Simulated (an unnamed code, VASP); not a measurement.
One calculation of Cd2Hg3O5, two programs

Contents of INCAR:

```
ALGO = Normal
EDIFF = 1E-6
ENCUT = 600
GGA = PE
GGA_COMPAT = F
ISIF = 2
ISMEAR = 0
LASPH = T
LCHARG = F
LREAL = F
LWAVE = F
NBANDS = 56
NELM = 120
PREC = Accurate
SIGMA = 0.1
```

Contents of KPOINTS:

```
k-points
0
Gamma
  6 6 2
```

The input POSCAR:

```
Cd2Hg3O5
1.0
    5.8336243200     -1.8096206500      0.0000000000
    5.8336243200      1.8096206500      0.0000000000
   -3.1822451800      0.0000000000      8.2611799600
Cd Hg O
2 3 5
Direct
    0.0000000000      0.2000000000      0.4000000000
    0.8000000000      0.0000000000      0.6000000000
    0.2000000000      0.4000000000      0.2000000000
    0.4000000000      0.6000000000      0.0000000000
    0.6000000000      0.8000000000      0.8000000000
    0.6299999900      0.1700000100      0.1000000000
    0.8299999900      0.3700000100      0.9000000000
    0.0299999900      0.5700000100      0.7000000000
    0.2299999900      0.7700000100      0.5000000000
    0.4299999900      0.9700000100      0.3000000000
```

Input for the unnamed code:

```yaml
crystal:
  lattice:
    - [5.83362432, -1.80962065, 0.0]
    - [5.83362432, 1.80962065, 0.0]
    - [-3.18224518, 0.0, 8.26117996]
  atoms:
    - { symbol: Cd, position: [0.0, 0.2, 0.4] }
    - { symbol: Cd, position: [0.8, 0.0, 0.6] }
    - { symbol: Hg, position: [0.2, 0.4, 0.2] }
    - { symbol: Hg, position: [0.4, 0.6, 0.0] }
    - { symbol: Hg, position: [0.6, 0.8, 0.8] }
    - { symbol: O, position: [0.62999999, 0.17000001, 0.1] }
    - { symbol: O, position: [0.82999999, 0.37000001, 0.9] }
    - { symbol: O, position: [0.02999999, 0.57000001, 0.7] }
    - { symbol: O, position: [0.22999999, 0.77000001, 0.5] }
    - { symbol: O, position: [0.42999999, 0.97000001, 0.3] }
basis:
  ecutwfc: 420
kpoints:
  mp_grid: { grid: [6, 6, 2] }
hamiltonian:
  xc: pbe
scf:
  occupations: { method: gaussian, width: 0.1 }
  lower_state_search: "off"
output:
  forces: true
  stress: true
  eigenvalues: true
```

Alike in both runs: task single point; functional PBE; k mesh 6 × 6 × 2; occupations gaussian, width 0.1 eV; no spin polarisation.

|  | VASP | unnamed code |
| --- | --- | --- |
| version | VASP 6.6.1 | unnamed code |
| potentials or method | VASP PAW PBE potentials, release 64 (Cd, Hg, O) | scalar-relativistic, plane waves, PAW |
| plane-wave cutoff (eV) | 600 | 420 |
| valence electrons in the cell | 90 | 130 |

VASP gave:

* gap on the k mesh at the Fermi level (eV): none
* pressure (GPa): 3.6
* traceless stress, the component that is largest in VASP (GPa): -10.18
* rms of the force components (eV/Å): 0.773

Problem. Which values does the unnamed code return?

Solution. gap on the k mesh at the Fermi level (eV): none; pressure (GPa): 2.5; traceless stress, the component that is largest in VASP (GPa): -9.13; rms of the force components (eV/Å): 0.663.

Atom by atom the forces differ by 0.112 eV/Å (rms over components). A gap of «none» marks a metal or a gap that the smearing closes. VASP's potentials hold 90 valence electrons a cell and the unnamed code's 130, so a difference there can come from the potentials and not from the codes.

The k mesh is coarse, so the values compare programs but aren't converged. Neither program's run includes spin-orbit coupling.

Run times:

|  | unnamed code | VASP |
| --- | --- | --- |
| wall time | 12 s | not given |
| run on | 4 threads | 1 core |
| processor | Intel Xeon at 2.5 GHz (Skylake/Cascade Lake) | virtual AMD Turin |
| launch command | `dft run input.yaml --threads 4 --pin off --max-ram 8192MiB --backend cpu --events-out ev --progress --plain --runs-dir out` | `mpirun -np 1 vasp_std > vasp.out` |

Each time is that of a single run on a shared host, so it is rough. A time includes anything else that the run computed. The unnamed code was a development build.
